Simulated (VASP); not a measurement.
# BP in VASP: single point with PBE+D3(BJ)

Aim: the single point of BP with PBE+D3(BJ).

Everything below comes from runs of VASP 6.6.1. Logs are shortened: lines on timing, memory, paths and dates and some standing lists are left out, and cuts for length are marked.

## Step 1: The cell of the first run

The cell holds a slab with vacuum, 2 atoms: a = 3.206 Å, b = 3.206 Å, c = 17.500 Å, α = 90.00°, β = 90.00°, γ = 120.00°.

## Step 2: Single point, PBE+D3(BJ)

INCAR

```
ALGO     = Normal         # electronic algorithm
DIPOL    = 0.5 0.5 0.257
EDIFF    = 1E-6           # SCF threshold, eV
ENCUT    = 420            # plane-wave cutoff, eV
GGA      = PE             # functional
GGA_COMPAT= False        
IDIPOL   = 3            
ISIF     = 2              # what is computed and relaxed
ISMEAR   = 0              # smearing method
IVDW     = 12             # dispersion correction
LASPH    = True           # aspherical terms in the spheres
LCHARG   = False          # write CHGCAR
LDIPOL   = True         
LREAL    = False          # projectors in reciprocal space
LWAVE    = False          # write WAVECAR
NBANDS   = 11             # bands
NELM     = 120            # most SCF steps
NELMDL   = -8           
PREC     = Accurate       # precision mode
SIGMA    = 0.05           # smearing width, eV
```

KPOINTS

```
k-points
0
Gamma
  9 9 1
```

POSCAR

```
BP
1.0
    3.2059828993      0.0000000000      0.0000000000
   -1.6029914496      2.7764626349      0.0000000000
    0.0000000000      0.0000000000     17.5000000000
B P
1 1
Direct
    0.3333333333      0.6666666667      0.2571428571
    0.6666666667      0.3333333333      0.2571428571
```

Potentials or basis: VASP PAW PBE potentials, release 64 (B, P).

Launch:

```bash
$ cat potpaw_PBE.64/B/POTCAR potpaw_PBE.64/P/POTCAR > POTCAR
$ mpirun -np 1 vasp_std > vasp.out
```

OUTCAR:

```text
EDIFF = 1E-6
   ENCUT = 420
   GGA = PE
   ISIF = 2
   ISMEAR = 0
   IVDW = 12
   LASPH = True
   LREAL = False
   NELM = 120
   NELMDL = -8
   PREC = Accurate
 IVDW          = 12

 ion  position               nearest neighbor table
   1  0.333  0.667  0.257-   2 1.85   2 1.85   2 1.85
   2  0.667  0.333  0.257-   1 1.85   1 1.85   1 1.85

  LATTYP: Found a hexagonal cell.
 ALAT       =     3.2059828993
 C/A-ratio  =     5.4585443995

  Lattice vectors:

 A1 = (   3.2059828993,   0.0000000000,   0.0000000000)
 A2 = (  -1.6029914496,   2.7764626349,   0.0000000000)
 A3 = (   0.0000000000,   0.0000000000,  17.5000000000)

Analysis of symmetry for initial positions (statically):
=====================================================================
 Subroutine PRICEL returns:
 Original cell was already a primitive cell.

 Routine SETGRP: Setting up the symmetry group for a
 hexagonal supercell.

 Subroutine GETGRP returns: Found 12 space group operations
 (whereof  6 operations were pure point group operations)
 out of a pool of 24 trial point group operations.

The static configuration has the point symmetry C_3v.
 The point group associated with its full space group is D_3h.

Analysis of symmetry for dynamics (positions and initial velocities):
=====================================================================
 Subroutine PRICEL returns:
 Original cell was already a primitive cell.

 Routine SETGRP: Setting up the symmetry group for a
 hexagonal supercell.

 Subroutine GETGRP returns: Found 12 space group operations
 (whereof  6 operations were pure point group operations)
 out of a pool of 24 trial point group operations.

The dynamic configuration has the point symmetry C_3v.
 The point group associated with its full space group is D_3h.

 Subroutine INISYM returns: Found 12 space group operations
 (whereof  6 operations are pure point group operations),
 and found     1 'primitive' translations

----------------------------------------------------------------------------------------

                                     Primitive cell

  volume of cell :     155.7726

  direct lattice vectors                    reciprocal lattice vectors
     3.205982899  0.000000000  0.000000000     0.311916823  0.180085262  0.000000000
    -1.602991450  2.776462635  0.000000000     0.000000000  0.360170523  0.000000000
     0.000000000  0.000000000 17.500000000     0.000000000  0.000000000  0.057142857

  length of vectors
     3.205982899  3.205982899 17.500000000     0.360170523  0.360170523  0.057142857

  position of ions in fractional coordinates (direct lattice)
     0.333333333  0.666666667  0.257142857
     0.666666667  0.333333333  0.257142857

  ion indices of the primitive-cell ions
   primitive index   ion index
                 1           1
                 2           2

----------------------------------------------------------------------------------------

 KPOINTS: k-points

Automatic generation of k-mesh.
 Grid dimensions read from file:
 generate k-points for:    9    9    1

 Generating k-lattice:

  Cartesian coordinates                     Fractional coordinates (reciprocal lattice)
     0.034657425  0.020009474  0.000000000     0.111111111  0.000000000  0.000000000
     0.000000000  0.040018947  0.000000000     0.000000000  0.111111111  0.000000000
     0.000000000  0.000000000  0.057142857     0.000000000  0.000000000  1.000000000

  Length of vectors
     0.040018947  0.040018947  0.057142857

  Shift w.r.t. Gamma in fractional coordinates (k-lattice)
     0.000000000  0.000000000  0.000000000

 Subroutine IBZKPT returns following result:
 ===========================================

 Found     12 irreducible k-points:

 Following reciprocal coordinates:
            Coordinates               Weight
  0.000000  0.000000  0.000000      1.000000
  0.111111  0.000000  0.000000      6.000000
  0.222222  0.000000  0.000000      6.000000
  0.333333  0.000000  0.000000      6.000000
  0.444444  0.000000  0.000000      6.000000
  0.111111  0.111111  0.000000      6.000000
  0.222222  0.111111  0.000000     12.000000
  0.333333  0.111111  0.000000     12.000000
  0.444444  0.111111  0.000000      6.000000
  0.222222  0.222222  0.000000      6.000000
  0.333333  0.222222  0.000000     12.000000
  0.333333  0.333333  0.000000      2.000000
   k-points           NKPTS =     12   k-points in BZ     NKDIM =     12   number of bands    NBANDS=     11
   number of dos      NEDOS =    301   number of ions     NIONS =      2
   total plane-waves  NPLWV =  69120
   dimension x,y,z NGX =    24 NGY =   24 NGZ =  120
   dimension x,y,z NGXF=    48 NGYF=   48 NGZF=  240
   ions per type =               1   1
   NGX,Y,Z   is equivalent  to a cutoff of  12.45, 12.45, 11.40 a.u.
   NGXF,Y,Z  is equivalent  to a cutoff of  24.89, 24.89, 22.80 a.u.
 SYSTEM =  unknown system
   PREC   = accura    normal or accurate (medium, high low for compatibility)
   ISTART =      0    job   : 0-new  1-cont  2-samecut
   ICHARG =      2    charge: 1-file 2-atom 10-const
   ISPIN  =      1    spin polarized calculation?
   LNONCOLLINEAR =      F non collinear calculations
   LSORBIT =      F    spin-orbit coupling
   LASPH  =      T    aspherical Exc in radial PAW
   ENCUT  =  420.0 eV  30.87 Ry    5.56 a.u.   5.36  5.36 29.24*2*pi/ulx,y,z
   NELM   =    120;   NELMIN=  2; NELMDL= -8     # of ELM steps
   EDIFF  = 0.1E-05   stopping-criterion for ELM
   LREAL  =      F    real-space projection
   EDIFFG = 0.1E-04   stopping-criterion for IOM
   NSW    =      0    number of steps for IOM
   IBRION =     -1    ionic relax: 0-MD 1-quasi-New 2-CG
   NFREE  =      0    steps in history (QN), initial steepest desc. (CG)
   ISIF   =      2    stress and relaxation
   ISYM   =      2    0-nonsym 1-usesym 2-fastsym
   POTIM  = 0.5000    time-step for ionic-motion
   TEBEG  =    0.0;   TEEND  =   0.0 temperature during run
   PSTRESS=    0.0 pullay stress
   NELECT =       8.0000    total number of electrons
   NUPDOWN=      -1.0000    fix difference up-down
   EMIN   =  10.00;   EMAX   =-10.00  energy-range for DOS
   EFERMI =   0.00;   METHOD = LEGACY
   ISMEAR =     0;   SIGMA  =   0.05  broadening in eV -4-tet -1-fermi 0-gaus
   EFERMI_NEDOS =   21; number of points for ismear=-14 and -15
   IALGO  =     38    algorithm
   IMIX   =      4    mixing-type and parameters
     AMIX     =   0.40;   BMIX     =  1.00
     AMIX_MAG =   1.60;   BMIX_MAG =  1.00
  volume/ion in A,a.u.               =      77.89       525.60
  Fermi-wavevector in a.u.,A,eV,Ry     =   0.608519  1.149935  5.038182  0.370296
  Thomas-Fermi vector in A             =   1.663379
   LORBIT       =      0    0 simple, 1 ext, 2 COOP (PROOUT), +10 PAW based schemes
   GGA     = PE    functional components
   LHFCALC =     F    Hartree Fock is set to
   AEXX    =    0.0000 exact exchange contribution
   IVDW    =    12    specifies the selected vdW correction
   LEPSILON=     F    determine dielectric tensor
   LRPA    =     F    only Hartree local field effects (RPA)
 non-spin polarized calculation
 Gauss-broadening in eV      SIGMA  =   0.05
  energy-cutoff  :      420.00
  volume of cell :      155.77
 maximum number of plane-waves:      3119
 NGX is ok and might be reduce to    24
   NGX = 11   NGY = 11   NGZ = 59

 dipolmoment           0.000000      0.000000      0.000141 electrons x Angstroem

 number of electron       8.0000001 magnetization

 dipolmoment           0.000000      0.000000     -0.000003 electrons x Angstroem

 Free energy of the ion-electron system (eV)
  ---------------------------------------------------
  ext. energy  EPLUGINS =         0.00000000
  ---------------------------------------------------
  free energy    TOTEN  =       -12.16985443 eV

  energy without entropy =      -12.16985443  energy(sigma->0) =      -12.16985443

 E-fermi :  -3.0502     XC(G=0):  -2.4450

 val. band max:       -3.2775334318   @ k =   0.3333   0.3333   0.0000
 cond. band min:      -2.3795736801   @ k =   0.3333   0.3333   0.0000
 fundamental gap:      0.8979597517
 Fermi energy:        -3.0502260301

 k-point     1 :       0.0000    0.0000    0.0000
  band No.  band energies     occupation
      1     -16.9838      2.00000
      2      -7.4403      2.00000
      3      -4.9189      2.00000
      4      -4.9189      2.00000
      5       0.4795      0.00000
      6       1.4082      0.00000
      7       1.4082      0.00000
      8       1.6603      0.00000
      9       2.0155      0.00000
     10       2.4661      0.00000
     11       3.5068      0.00000

 k-point     2 :       0.1111    0.0000    0.0000
  band No.  band energies     occupation
      1     -16.7956      2.00000
      2      -7.2362      2.00000
      3      -5.8251      2.00000
      4      -5.2648      2.00000
      5       0.6792      0.00000
      6       1.1165      0.00000
      7       1.8949      0.00000
      8       2.1576      0.00000
      9       2.2839      0.00000
     10       3.2868      0.00000
     11       3.7348      0.00000

 k-point     3 :       0.2222    0.0000    0.0000
  band No.  band energies     occupation
      1     -16.2409      2.00000
      2      -7.7233      2.00000
      3      -6.6332      2.00000
      4      -5.9497      2.00000
      5       0.4340      0.00000
      6       1.4485      0.00000
      7       2.3810      0.00000
      8       2.6458      0.00000
      9       3.0065      0.00000
     10       4.0348      0.00000
     11       4.4471      0.00000

 k-point     4 :       0.3333    0.0000    0.0000
  band No.  band energies     occupation
      1     -15.3657      2.00000
      2      -9.7301      2.00000
      3      -6.5453      2.00000
      4      -5.6754      2.00000
      5      -0.0813      0.00000
      6       0.2689      0.00000
      7       2.5675      0.00000
      8       3.7721      0.00000
      9       4.1980      0.00000
     10       5.5859      0.00000
     11       5.7202      0.00000

 k-point     5 :       0.4444    0.0000    0.0000
  band No.  band energies     occupation
      1     -14.3932      2.00000
      2     -11.3166      2.00000
      3      -6.8716      2.00000
      4      -4.5856      2.00000
      5      -1.4706      0.00000
      6      -0.3698      0.00000
      7       4.0515      0.00000
      8       5.3516      0.00000
      9       5.7683      0.00000
     10       6.1428      0.00000
     11       6.8672      0.00000
[... 43 lines left out ...]
 k-point     9 :       0.4444    0.1111    0.0000
  band No.  band energies     occupation
      1     -14.0651      2.00000
      2     -11.5132      2.00000
      3      -7.6269      2.00000
      4      -4.1827      2.00000
      5      -1.8270      0.00000
      6       0.5895      0.00000
      7       4.6878      0.00000
      8       5.0871      0.00000
      9       5.6735      0.00000
     10       6.6027      0.00000
     11       6.9741      0.00000

 k-point    10 :       0.2222    0.2222    0.0000
  band No.  band energies     occupation
      1     -14.8657      2.00000
      2      -9.9129      2.00000
      3      -8.1620      2.00000
      4      -5.1133      2.00000
      5      -0.3096      0.00000
      6       2.4070      0.00000
      7       3.2501      0.00000
      8       4.0916      0.00000
      9       4.1171      0.00000
     10       4.9411      0.00000
     11       5.1244      0.00000

 k-point    11 :       0.3333    0.2222    0.0000
  band No.  band energies     occupation
      1     -13.9596      2.00000
      2     -11.0529      2.00000
      3      -8.8346      2.00000
      4      -4.0200      2.00000
      5      -1.6969      0.00000
      6       2.7071      0.00000
      7       3.7381      0.00000
      8       4.5587      0.00000
      9       5.7155      0.00000
     10       6.3185      0.00000
     11       6.6124      0.00000

 k-point    12 :       0.3333    0.3333    0.0000
  band No.  band energies     occupation
      1     -13.5331      2.00000
      2     -11.1888      2.00000
      3      -9.5546      2.00000
      4      -3.2775      2.00000
      5      -2.3796      0.00000
      6       3.1184      0.00000
      7       4.0465      0.00000
      8       5.2346      0.00000
      9       6.3694      0.00000
     10       7.3717      0.00000
     11       7.4655      0.00000

------------------------ aborting loop because EDIFF is reached ----------------------------------------

 vacuum level on the upper side and lower side of the slab       (xc-potential included)        -0.162        -0.166

 Edisp (eV)   -0.25746

 E8    (eV) :    -0.1012

  FORCE on cell =-STRESS in cart. coord.  units (eV):
  Direction    XX          YY          ZZ          XY          YZ          ZX
  --------------------------------------------------------------------------------------
  -------------------------------------------------------------------------------------
  Total      -0.04656    -0.04656    -0.00557    -0.00000     0.00000     0.00000
  in kB      -0.47892    -0.47892    -0.05734    -0.00000     0.00000     0.00000
  external pressure =       -0.34 kB  Pullay stress =        0.00 kB

 VOLUME and BASIS-vectors are now :
 -----------------------------------------------------------------------------
  energy-cutoff  :      420.00
  volume of cell :      155.77
      direct lattice vectors                 reciprocal lattice vectors
     3.205982899  0.000000000  0.000000000     0.311916823  0.180085262  0.000000000
    -1.602991450  2.776462635  0.000000000     0.000000000  0.360170523  0.000000000
     0.000000000  0.000000000 17.500000000     0.000000000  0.000000000  0.057142857

 POSITION                                       TOTAL-FORCE (eV/Angst)
 -----------------------------------------------------------------------------------
     -0.00000      1.85098      4.50000         0.000000     -0.000000     -0.000000
      1.60299      0.92549      4.50000        -0.000000      0.000000      0.000000
 -----------------------------------------------------------------------------------
    total drift:                               -0.000000      0.000000     -0.000021

  FREE ENERGIE OF THE ION-ELECTRON SYSTEM (eV)
  ---------------------------------------------------
  free  energy   TOTEN  =       -12.4273117305 eV

  energy  without entropy=      -12.4273117305  energy(sigma->0) =      -12.42731173

 vacuum level on the upper side and lower side of the slab         1.760         1.758
```

It took 24 s on 1 thread of Intel Xeon Platinum 8488C (Sapphire Rapids), shared host; peak memory 0.24 GiB.

Results:

* Free energy: -12.4273 eV
* Band gap on the k mesh: 0.90 eV, direct
* Dispersion energy per atom: -0.129 eV

Levels at points of the mesh, in eV from the valence-band top:
```csv
k point,band 1,band 2,band 3,band 4,band 5,band 6,band 7,band 8,band 9
"(0.00, 0.00, 0.00)",-13.71,-4.16,-1.64,-1.64,3.76,4.69,4.69,4.94,5.29
```
